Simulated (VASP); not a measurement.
Crystal: Ga2O.

```
CELL_PARAMETERS angstrom
-2.94665 2.94665 2.43896
2.94665 -2.94665 2.43896
2.94665 2.94665 -2.43896
ATOMIC_POSITIONS crystal
Ga 0.16066 0.66066 0.82132
Ga 0.33934 0.16066 0.50000
Ga 0.66066 0.83934 0.50000
Ga 0.83934 0.33934 0.17868
O 0.75000 0.75000 0.00000
O 0.25000 0.25000 0.00000
```

The cell was generated, and may not be a known phase.

```yaml
Program: VASP 6.6.1
Task: relaxation of cell and atoms
Functional: PBE
Potentials_or_basis: VASP PAW PBE potentials, release 64 (Ga_d, O)
Cutoff: 600 eV
k_mesh: 4 × 4 × 4
Occupations: gaussian, width 0.1 eV
Spin: collinear spin, ferromagnetic start
Starting_moments: "[0.0, 0.0, 0.0, 0.0, 1.0, 1.0] μB"
```

At the start: pressure 2.8 GPa; volume 14.12 Å³/atom.

Q: Where does the relaxation end?

A: Over 14 steps the energy falls by 225.7 meV/atom and the volume is 14.83 Å³/atom (+5.0 %); space group I4/mcm (No. 140, to 0.1 Å) before and after; moment 0.00 μB per cell.

The path:
```csv
step,energy change (eV),largest force (eV/Å),pressure (GPa),volume (Å³)
1,0.0000,0.6541,2.76,84.71
2,-0.4793,0.6148,-0.20,87.62
3,-0.9267,0.5277,-2.85,91.04
4,-1.1581,0.2915,-5.66,97.24
5,-1.1634,0.3334,-5.17,95.99
6,-1.3311,0.0318,0.69,87.66
7,-1.3388,0.0959,-0.51,89.08
8,-1.3473,0.0720,0.14,88.48
9,-1.3492,0.0590,0.55,88.07
10,-1.3528,0.0554,-0.08,88.94
11,-1.3529,0.0534,-0.27,89.10
12,-1.3529,0.0543,-0.11,89.05
13,-1.3529,0.0536,-0.20,89.08
14,-1.3540,0.0279,0.06,88.98
```

Final structure:
```xyz
6
Lattice="-2.7418 2.7418 2.9591 2.7418 -2.7418 2.9591 2.7418 2.7418 -2.9591" Properties=species:S:1:pos:R:3 pbc="T T T"
Ga    3.7597    1.0179    0.0000
Ga    1.0179    1.7238    0.0000
Ga    1.7238    1.0179    2.9591
Ga   -1.0179    1.7238    2.9591
O     0.0000    0.0000    4.4386
O     0.0000    0.0000    1.4795
```

Caveat: the k points lie up to 0.39 Å⁻¹ apart in the final cell, too coarse for converged energies and pressures of a metal.

The PBE cell relaxation behind this (6 atoms in its input) took 23 min on one MPI rank of AMD EPYC 7R13 (Zen 3). Command: `mpirun -np 1 vasp_std > vasp.out`. The host was shared with other jobs, which can slow a run.
